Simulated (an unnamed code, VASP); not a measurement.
## Ba16C: VASP beside the unnamed code

```
CELL_PARAMETERS angstrom
10.04000 0.00000 0.00000
0.00000 10.04000 0.00000
0.00000 0.00000 10.04000
ATOMIC_POSITIONS crystal
Ba 0.99436 0.00016 0.00769
Ba 0.51107 0.00021 0.98857
Ba 0.01262 0.50022 0.00975
Ba 0.99436 0.00016 0.49231
Ba 0.27186 0.26188 0.25000
Ba 0.47784 0.50010 0.01181
Ba 0.51107 0.00021 0.51143
Ba 0.73759 0.25980 0.25000
Ba 0.01262 0.50022 0.49026
Ba 0.27203 0.73845 0.25000
Ba 0.23887 0.23871 0.75000
Ba 0.47784 0.50010 0.48819
Ba 0.73753 0.74051 0.25000
Ba 0.75562 0.25793 0.75000
Ba 0.23891 0.76167 0.75000
Ba 0.75551 0.74236 0.75000
C 0.37474 0.50012 0.25000
```

Alike in both runs: functional PBE; k mesh 2 × 2 × 2; occupations gaussian, width 0.05 eV; no spin polarisation.

The unnamed code relaxed the structure, and its values are those at the end. VASP's run is a single point on that final structure, the one shown.

```csv
,VASP,unnamed code
version,VASP 6.6.1,unnamed code
potentials or method,"VASP PAW PBE potentials, release 64 (Ba_sv, C)","scalar-relativistic, plane waves, PAW"
plane-wave cutoff (eV),520,420
valence electrons in the cell,164,164
```

```tsv
	VASP	unnamed code	unnamed code less VASP
rms of the force components (eV/Å)	0.060	0.010	-0.0501
```

The functional is the same, so the differences come from potentials, cutoffs and numerics.

Neither program's run includes spin-orbit coupling.

Run times:

|  | VASP | unnamed code |
| --- | --- | --- |
| wall time | not given | 32 s |
| run on | 1 core | 4 threads |
| processor | virtual AMD Turin | AMD EPYC 7R43 (Zen 3) |
| launch command | `mpirun -np 1 vasp_std > vasp.out` | `dft run input.yaml --threads 4 --pin off --max-ram 10240MiB --backend cpu --events-out ev --progress --plain --runs-dir out` |

Each time is that of a single run on a host shared with other jobs, which can slow it. The unnamed code's time covers its whole relaxation, of 4 steps. The unnamed code was a development build.
